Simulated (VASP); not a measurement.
Ti, 1 atom in the cell. It takes space group Im-3m (No. 229, cubic). The conventional cell has a = 3.238 Å, b = 3.238 Å, c = 3.238 Å, α = 90.00°, β = 90.00°, γ = 90.00°. Within 3.7 Å of Ti (site symmetry m-3m) lie 14 Ti at 2.80 to 3.24 Å. This isn't the form of Ti at room conditions, which is hcp.

| Item | Value |
| --- | --- |
| Program | VASP 6.6.1 |
| Task | single point |
| Functional | PBE |
| Potentials or basis | VASP PAW PBE potentials, release 64 (Ti_sv) |
| Cutoff | 500 eV |
| k mesh | 11 × 11 × 11 |
| Occupations | fermi-dirac, width 0.05 eV |
| Spin | no spin polarisation |
| Dipole correction | no |
| Further INCAR settings | ALGO = Normal; EDIFF = 1e-06; NBANDS = 12 |

Potentials or basis: VASP PAW PBE potentials, release 64 (Ti_sv).

The run is started by

```bash
$ cat potpaw_PBE.64/Ti_sv/POTCAR > POTCAR
$ mpirun -np 1 vasp_std > vasp.out
```

Hardware: 1 thread of Intel(R) Xeon(R) Platinum 8488C (Sapphire Rapids), with other jobs on the host.

Question: How long does it take, and how much memory?

Answer: Wall time 7.7 s on 1 thread of Intel(R) Xeon(R) Platinum 8488C (Sapphire Rapids), on a shared host, peak memory 0.12 GiB. Counts: scf iterations 12, k points 56.
